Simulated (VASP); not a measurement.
# CaAlSiH (P3m1) in VASP: notebook

Runs on CaAlSiH. Level: LDA. Tasks: single point.

Everything below comes from runs of VASP 6.6.1. Logs are shortened: lines on timing, memory, paths and dates and some standing lists are left out, and cuts for length are marked.

**1. The cell of the first run**

The structure is trigonal, space group P3m1 (No. 156). Conventional cell: a = 4.056 Å, b = 4.056 Å, c = 4.421 Å, α = 90.00°, β = 90.00°, γ = 120.00°. Ca (site symmetry 3m) has 3 H at 2.35 Å and 6 Al at 3.07 to 3.38 Å and 6 Si at 3.17 to 3.27 Å within 3.4 Å. Al (site symmetry 3m) has 1 H at 1.78 Å and 3 Si at 2.36 Å within 2.4 Å. Within 3.4 Å of Si (site symmetry 3m) lie 3 Al at 2.36 Å and 6 H at 3.14 to 3.31 Å and 6 Ca at 3.17 to 3.27 Å. Within 2.4 Å of H (site symmetry 3m) lie 1 Al at 1.78 Å and 3 Ca at 2.35 Å.

**2. Single point, LDA (atoms displaced along a vibrational mode, the cell strained)**

INCAR

```
SYSTEM = CaAlSiH
PREC     = Accurate       ! precision mode
ENCUT    = 500            ! plane-wave cutoff, eV
EDIFF    = 1E-6           ! SCF threshold, eV
ISMEAR   = 0              ! smearing method
SIGMA    = 0.03           ! smearing width, eV
LREAL    = .False.        ! projectors in reciprocal space
LASPH    = .True.         ! aspherical terms in the spheres
NELM     = 120            ! most SCF steps
ALGO     = Normal         ! electronic algorithm
ISIF     = 2              ! what is computed and relaxed
LWAVE    = .False.        ! write WAVECAR
LCHARG   = .False.        ! write CHGCAR
GGA      = CA             ! functional
NBANDS   = 17             ! bands
GGA_COMPAT= .False.
```

KPOINTS

```
Automatic mesh
0
Gamma
  9 9 8
  0 0 0
```

POSCAR

```
CaAlSiH
1.0
    4.0556106146      0.0000000000      0.0000000000
   -2.0278053073      3.5122618201      0.0000000000
    0.0000000000      0.0000000000      4.4205799667
Ca Al Si H
1 1 1 1
Direct
    1.0000000000      0.0000000000      0.0217892259
    0.6666666667      0.3333333333      0.4700814163
    0.3333333333      0.6666666667      0.5392904377
    0.6666666667      0.3333333333      0.0675581731
```

Potentials or basis: VASP PAW LDA potentials, release 64 (Ca_sv, Al, Si, H).

Started as:

```console
$ cat potpaw_LDA.64/Ca_sv/POTCAR potpaw_LDA.64/Al/POTCAR potpaw_LDA.64/Si/POTCAR potpaw_LDA.64/H/POTCAR > POTCAR
$ mpirun -np 1 vasp_std > vasp.out
```

OUTCAR:

```text
SYSTEM = CaAlSiH
   PREC = Accurate
   ENCUT = 500
   EDIFF = 1E-6
   ISMEAR = 0
   LREAL = .False.
   LASPH = .True.
   NELM = 120
   ISIF = 2
   GGA = CA

 ion  position               nearest neighbor table
   1  0.000  0.000  0.022-   2 3.07   2 3.07   2 3.07
   2  0.667  0.333  0.470-   4 1.78   3 2.36   3 2.36   3 2.36   1 3.07   1 3.07   1 3.07
   3  0.333  0.667  0.539-   2 2.36   2 2.36   2 2.36
   4  0.667  0.333  0.068-   2 1.78

  LATTYP: Found a hexagonal cell.
 ALAT       =     4.0556106146
 C/A-ratio  =     1.0899912212

  Lattice vectors:

 A1 = (   4.0556106146,   0.0000000000,   0.0000000000)
 A2 = (  -2.0278053073,   3.5122618201,   0.0000000000)
 A3 = (   0.0000000000,   0.0000000000,   4.4205799667)

Analysis of symmetry for initial positions (statically):
=====================================================================
 Subroutine PRICEL returns:
 Original cell was already a primitive cell.

 Routine SETGRP: Setting up the symmetry group for a
 hexagonal supercell.

 Subroutine GETGRP returns: Found  6 space group operations
 (whereof  6 operations were pure point group operations)
 out of a pool of 24 trial point group operations.

The static configuration has the point symmetry C_3v.

Analysis of symmetry for dynamics (positions and initial velocities):
=====================================================================
 Subroutine PRICEL returns:
 Original cell was already a primitive cell.

 Routine SETGRP: Setting up the symmetry group for a
 hexagonal supercell.

 Subroutine GETGRP returns: Found  6 space group operations
 (whereof  6 operations were pure point group operations)
 out of a pool of 24 trial point group operations.

The dynamic configuration has the point symmetry C_3v.

 Subroutine INISYM returns: Found  6 space group operations
 (whereof  6 operations are pure point group operations),
 and found     1 'primitive' translations

----------------------------------------------------------------------------------------

                                     Primitive cell

  volume of cell :      62.9684

  direct lattice vectors                    reciprocal lattice vectors
     4.055610615  0.000000000  0.000000000     0.246571995  0.142358408  0.000000000
    -2.027805307  3.512261820  0.000000000     0.000000000  0.284716815  0.000000000
     0.000000000  0.000000000  4.420579967     0.000000000  0.000000000  0.226214661

  length of vectors
     4.055610615  4.055610615  4.420579967     0.284716815  0.284716815  0.226214661

  position of ions in fractional coordinates (direct lattice)
     0.000000000  0.000000000  0.021789226
     0.666666667  0.333333333  0.470081416
     0.333333333  0.666666667  0.539290438
     0.666666667  0.333333333  0.067558173

  ion indices of the primitive-cell ions
   primitive index   ion index
                 1           1
                 2           2
                 3           3
                 4           4

----------------------------------------------------------------------------------------

 KPOINTS: Automatic mesh

Automatic generation of k-mesh.
 Grid dimensions read from file:
 generate k-points for:    9    9    8

 Generating k-lattice:

  Cartesian coordinates                     Fractional coordinates (reciprocal lattice)
     0.027396888  0.015817601  0.000000000     0.111111111 -0.000000000  0.000000000
     0.000000000  0.031635202  0.000000000     0.000000000  0.111111111  0.000000000
     0.000000000  0.000000000  0.028276833     0.000000000  0.000000000  0.125000000

  Length of vectors
     0.031635202  0.031635202  0.028276833

  Shift w.r.t. Gamma in fractional coordinates (k-lattice)
     0.000000000  0.000000000  0.000000000

 Subroutine IBZKPT returns following result:
 ===========================================

 Found     81 irreducible k-points:

 Following reciprocal coordinates:
            Coordinates               Weight
  0.000000  0.000000  0.000000      1.000000
  0.111111  0.000000  0.000000      6.000000
  0.222222  0.000000  0.000000      6.000000
  0.333333  0.000000  0.000000      6.000000
  0.444444  0.000000  0.000000      6.000000
  0.111111  0.111111  0.000000      6.000000
[... 16 lines left out ...]
  0.222222  0.111111  0.125000     12.000000
 -0.111111  0.333333  0.125000     12.000000
 [... further k-points ...]
   k-points           NKPTS =     81   k-points in BZ     NKDIM =     81   number of bands    NBANDS=     17
   number of dos      NEDOS =    301   number of ions     NIONS =      4
   total plane-waves  NPLWV =  28800
   dimension x,y,z NGX =    30 NGY =   30 NGZ =   32
   dimension x,y,z NGXF=    60 NGYF=   60 NGZF=   64
   ions per type =               1   1   1   1
   NGX,Y,Z   is equivalent  to a cutoff of  12.30, 12.30, 12.03 a.u.
   NGXF,Y,Z  is equivalent  to a cutoff of  24.59, 24.59, 24.07 a.u.
 SYSTEM =  CaAlSiH
   PREC   = accura    normal or accurate (medium, high low for compatibility)
   ISTART =      0    job   : 0-new  1-cont  2-samecut
   ICHARG =      2    charge: 1-file 2-atom 10-const
   ISPIN  =      1    spin polarized calculation?
   LNONCOLLINEAR =      F non collinear calculations
   LSORBIT =      F    spin-orbit coupling
   LASPH  =      T    aspherical Exc in radial PAW
   ENCUT  =  500.0 eV  36.75 Ry    6.06 a.u.   7.39  7.39  8.06*2*pi/ulx,y,z
   NELM   =    120;   NELMIN=  2; NELMDL= -5     # of ELM steps
   EDIFF  = 0.1E-05   stopping-criterion for ELM
   LREAL  =      F    real-space projection
[... 7 lines left out ...]
   TEBEG  =    0.0;   TEEND  =   0.0 temperature during run
   PSTRESS=    0.0 pullay stress
   NELECT =      18.0000    total number of electrons
   NUPDOWN=      -1.0000    fix difference up-down
   EMIN   =  10.00;   EMAX   =-10.00  energy-range for DOS
   EFERMI =   0.00;   METHOD = LEGACY
   ISMEAR =     0;   SIGMA  =   0.03  broadening in eV -4-tet -1-fermi 0-gaus
   EFERMI_NEDOS =   21; number of points for ismear=-14 and -15
   IALGO  =     38    algorithm
   IMIX   =      4    mixing-type and parameters
     AMIX     =   0.40;   BMIX     =  1.00
     AMIX_MAG =   1.60;   BMIX_MAG =  1.00
  volume/ion in A,a.u.               =      15.74       106.23
  Fermi-wavevector in a.u.,A,eV,Ry     =   1.078429  2.037935 15.823698  1.163009
  Thomas-Fermi vector in A             =   2.214367
   LORBIT       =      0    0 simple, 1 ext, 2 COOP (PROOUT), +10 PAW based schemes
   GGA     = CA    functional components
   LHFCALC =     F    Hartree Fock is set to
   AEXX    =    0.0000 exact exchange contribution
   IVDW    =     0    specifies the selected vdW correction
   LEPSILON=     F    determine dielectric tensor
   LRPA    =     F    only Hartree local field effects (RPA)
 non-spin polarized calculation
 Gauss-broadening in eV      SIGMA  =   0.03
  energy-cutoff  :      500.00
  volume of cell :       62.97
 maximum number of plane-waves:      1660
 NGX is ok and might be reduce to    30
   NGX = 15   NGY = 15   NGZ = 17

 number of electron      18.0000000 magnetization

 Free energy of the ion-electron system (eV)
  ---------------------------------------------------
  ext. energy  EPLUGINS =         0.00000000
  ---------------------------------------------------
  free energy    TOTEN  =       -17.62270319 eV

  energy without entropy =      -17.62270192  energy(sigma->0) =      -17.62270256

 E-fermi :   5.8500     XC(G=0): -10.0493

 val. band max:        5.7915840360   @ k =   0.0000   0.0000   0.5000
 cond. band min:       5.9199940684   @ k =   0.0000   0.4444   0.2500
 fundamental gap:      0.1284100324
 Fermi energy:         5.8500413471

 k-point     1 :       0.0000    0.0000    0.0000
  band No.  band energies     occupation
      1     -34.7744      2.00000
      2     -16.1826      2.00000
      3     -16.0650      2.00000
      4     -16.0650      2.00000
      5      -4.8978      2.00000
      6       1.2143      2.00000
[... 9 lines left out ...]
     16       9.7263      0.00000
     17      10.1933      0.00000

 k-point     2 :       0.1111    0.0000    0.0000
  band No.  band energies     occupation
      1     -34.7734      2.00000
      2     -16.1807      2.00000
      3     -16.0792      2.00000
      4     -16.0679      2.00000
      5      -4.7535      2.00000
      6       1.1209      2.00000
[... 9 lines left out ...]
     16      10.0338      0.00000
     17      10.7133      0.00000

 k-point     3 :       0.2222    0.0000    0.0000
  band No.  band energies     occupation
      1     -34.7711      2.00000
      2     -16.1757      2.00000
      3     -16.1148      2.00000
      4     -16.0752      2.00000
      5      -4.3317      2.00000
      6       0.6539      2.00000
[... 9 lines left out ...]
     16      10.9307      0.00000
     17      10.9475      0.00000

 k-point     4 :       0.3333    0.0000    0.0000
  band No.  band energies     occupation
      1     -34.7685      2.00000
      2     -16.1702      2.00000
      3     -16.1546      2.00000
      4     -16.0834      2.00000
      5      -3.6701      2.00000
      6      -0.2968      2.00000
[... 9 lines left out ...]
     16      11.5167      0.00000
     17      12.0286      0.00000

 k-point     5 :       0.4444    0.0000    0.0000
  band No.  band energies     occupation
      1     -34.7668      2.00000
      2     -16.1807      2.00000
      3     -16.1660      2.00000
      4     -16.0888      2.00000
      5      -2.8958      2.00000
      6      -1.3080      2.00000
[... 9 lines left out ...]
     16      12.1664      0.00000
     17      13.0221      0.00000

 k-point     6 :       0.1111    0.1111    0.0000
  band No.  band energies     occupation
      1     -34.7718      2.00000
      2     -16.1772      2.00000
      3     -16.1029      2.00000
      4     -16.0742      2.00000
      5      -4.4703      2.00000
      6       0.8469      2.00000
[... 9 lines left out ...]
     16      10.3010      0.00000
     17      10.8466      0.00000

 k-point     7 :       0.2222    0.1111    0.0000
  band No.  band energies     occupation
      1     -34.7693      2.00000
      2     -16.1719      2.00000
      3     -16.1376      2.00000
      4     -16.0849      2.00000
      5      -3.9273      2.00000
      6       0.1493      2.00000
[... 9 lines left out ...]
     16      10.9930      0.00000
     17      11.3738      0.00000

 k-point     8 :       0.3333    0.1111    0.0000
  band No.  band energies     occupation
      1     -34.7672      2.00000
      2     -16.1691      2.00000
      3     -16.1657      2.00000
      4     -16.0945      2.00000
      5      -3.1871      2.00000
      6      -0.8265      2.00000
[... 9 lines left out ...]
     16      11.6641      0.00000
     17      12.2305      0.00000
[... 203 lines left out ...]
      1     -34.7683      2.00000
      2     -16.1757      2.00000
      3     -16.1534      2.00000
      4     -16.0829      2.00000
      5      -3.5984      2.00000
      6      -0.3054      2.00000
[... 9 lines left out ...]
     16      11.7225      0.00000
     17      12.1912      0.00000

 k-point    20 :       0.4444    0.0000    0.1250
  band No.  band energies     occupation
      1     -34.7666      2.00000
      2     -16.1795      2.00000
      3     -16.1710      2.00000
      4     -16.0883      2.00000
      5      -2.8633      2.00000
      6      -1.2085      2.00000
[... 9 lines left out ...]
     16      12.0405      0.00000
     17      12.6679      0.00000

 k-point    21 :       0.0000    0.4444    0.1250
  band No.  band energies     occupation
      1     -34.7666      2.00000
      2     -16.1798      2.00000
      3     -16.1707      2.00000
      4     -16.0883      2.00000
      5      -2.8480      2.00000
      6      -1.2479      2.00000
[... 9 lines left out ...]
     16      12.0489      0.00000
     17      12.7733      0.00000

 k-point    22 :       0.1111    0.1111    0.1250
  band No.  band energies     occupation
      1     -34.7716      2.00000
      2     -16.1832      2.00000
      3     -16.1021      2.00000
      4     -16.0738      2.00000
      5      -4.3854      2.00000
      6       0.6419      2.00000
[... 9 lines left out ...]
     16      10.2103      0.00000
     17      11.3772      0.00000

 k-point    23 :       0.2222    0.1111    0.1250
  band No.  band energies     occupation
      1     -34.7692      2.00000
      2     -16.1774      2.00000
      3     -16.1366      2.00000
      4     -16.0844      2.00000
      5      -3.8563      2.00000
      6       0.1551      2.00000
[... 9 lines left out ...]
     16      11.0043      0.00000
     17      11.6720      0.00000

 k-point    24 :      -0.1111    0.3333    0.1250
  band No.  band energies     occupation
      1     -34.7692      2.00000
      2     -16.1775      2.00000
      3     -16.1366      2.00000
      4     -16.0844      2.00000
      5      -3.8523      2.00000
      6       0.1087      2.00000
[... 9 lines left out ...]
     16      11.1436      0.00000
     17      11.7279      0.00000

 [... further k-points ...]
[... 5 lines left out ...]
  --------------------------------------------------------------------------------------
  -------------------------------------------------------------------------------------
  Total        1.2785593      1.2785593      0.1262712      0.0000000      0.0000000      0.0000000
  in kB       32.5318739     32.5318739      3.2128644      0.0000000      0.0000000      0.0000000
  external PRESSURE =      22.7588707 kB  Pullay stress =       0.0000000 kB

 VOLUME and BASIS-vectors are now :
 -----------------------------------------------------------------------------
  energy-cutoff  :      500.00
  volume of cell :       62.97
      direct lattice vectors                 reciprocal lattice vectors
     4.055610615  0.000000000  0.000000000     0.246571995  0.142358408  0.000000000
    -2.027805307  3.512261820  0.000000000     0.000000000  0.284716815  0.000000000
     0.000000000  0.000000000  4.420579967     0.000000000  0.000000000  0.226214661

 POSITION                                       TOTAL-FORCE (eV/Angst)
 -----------------------------------------------------------------------------------
      0.00000      0.00000      0.09632        -0.000000      0.000000     -0.379056
      2.02781      1.17075      2.07803        -0.000000      0.000000      0.035014
     -0.00000      2.34151      2.38398         0.000000     -0.000000      0.426382
      2.02781      1.17075      0.29865        -0.000000      0.000000     -0.082341
 -----------------------------------------------------------------------------------
    total drift:                               -0.000000     -0.000000      0.000256

  FREE ENERGIE OF THE ION-ELECTRON SYSTEM (eV)
  ---------------------------------------------------
  free  energy   TOTEN  =       -17.6227031929 eV

  energy  without entropy=      -17.6227019238  energy(sigma->0) =      -17.62270256
```

It took 46 s on 1 thread of Intel Xeon 8481C, shared host; peak memory 0.23 GiB.

Results:

| Item | Value |
| --- | --- |
| Free energy | -17.6227 eV |
| Pressure | 2.3 GPa |
| Largest force | 0.426 eV/Å |
| Band gap on the k mesh | 0.13 eV (least direct gap 0.93 eV) |

Forces on the atoms (eV/Å):
```
Ca   0.000  0.000 -0.379
Al   0.000  0.000  0.035
Si   0.000  0.000  0.426
H    0.000  0.000 -0.082
```

Levels at points of the mesh, in eV from the valence-band top:
```tsv
k point	band 7	band 8	band 9	band 10	band 11	band 12
(0.00, 0.00, 0.00)	-1.95	-1.46	-1.46	1.15	2.19	2.19
(0.00, 0.00, 0.50)	-0.90	-0.90	0.00	0.93	0.93	1.86
```

Caveat: the cell differs from its parent crystal (atoms displaced along a vibrational mode, the cell strained). A k mesh can miss the band edges.

**3. Single point, LDA (atoms displaced along a vibrational mode, the cell strained)**

INCAR

```
PREC = Accurate
ENCUT = 500
EDIFF = 1E-6
ISMEAR = 0
SIGMA = 0.03
LREAL = F
LASPH = T
NELM = 120
ALGO = Normal
ISIF = 2
LWAVE = F
LCHARG = F
GGA = CA
NBANDS = 17
GGA_COMPAT = F
```

KPOINTS

```
regular mesh
0
Gamma
  9 9 8
```

POSCAR

```
CaAlSiH
1.0
    3.9873150643      0.0000000000      0.0000000000
   -1.9936575322      3.4531161385      0.0000000000
    0.0000000000      0.0000000000      4.3461384164
Ca Al Si H
1 1 1 1
Direct
    1.0000000000      0.0000000000      0.0034113633
    0.6666666667      0.3333333333      0.4627262319
    0.3333333333      0.6666666667      0.5724923255
    0.6666666667      0.3333333333      0.0700652661
```

Potentials or basis: VASP PAW LDA potentials, release 64 (Ca_sv, Al, Si, H).

Started as:

```console
$ cat potpaw_LDA.64/Ca_sv/POTCAR potpaw_LDA.64/Al/POTCAR potpaw_LDA.64/Si/POTCAR potpaw_LDA.64/H/POTCAR > POTCAR
$ mpirun -np 1 vasp_std > vasp.out
```

Run time: 1.7 min. Hardware: 1 thread of Intel Xeon 8481C, shared host; peak memory 0.22 GiB.

Results (log left out):

```
Free energy            : -17.5717 eV
Pressure               : 6.7 GPa
Largest force          : 0.248 eV/Å
Band gap on the k mesh : 0.09 eV (least direct gap 0.93 eV)
```

Forces on the atoms (eV/Å):
```
Ca   0.000  0.000  0.170
Al   0.000  0.000  0.140
Si   0.000  0.000 -0.062
H    0.000  0.000 -0.248
```

Stress tensor (GPa, compression positive):
```
7.57 0.00 0.00
0.00 7.57 0.00
0.00 0.00 4.96
```

Levels at points of the mesh, in eV from the valence-band top:
```
           k point  band 6  band 7  band 8  band 9  band 10  band 11  band 12  band 13
(0.00, 0.00, 0.00)   -4.76   -2.16   -1.44   -1.44     1.34     2.35     2.35     3.36
(0.00, 0.00, 0.50)   -7.31   -0.79   -0.79    0.00     0.93     0.93     1.78     1.78
```

Caveat: the cell differs from its parent crystal (atoms displaced along a vibrational mode, the cell strained); the cell stands under pressure. A k mesh can miss the band edges.

[end of part 1 of 2]
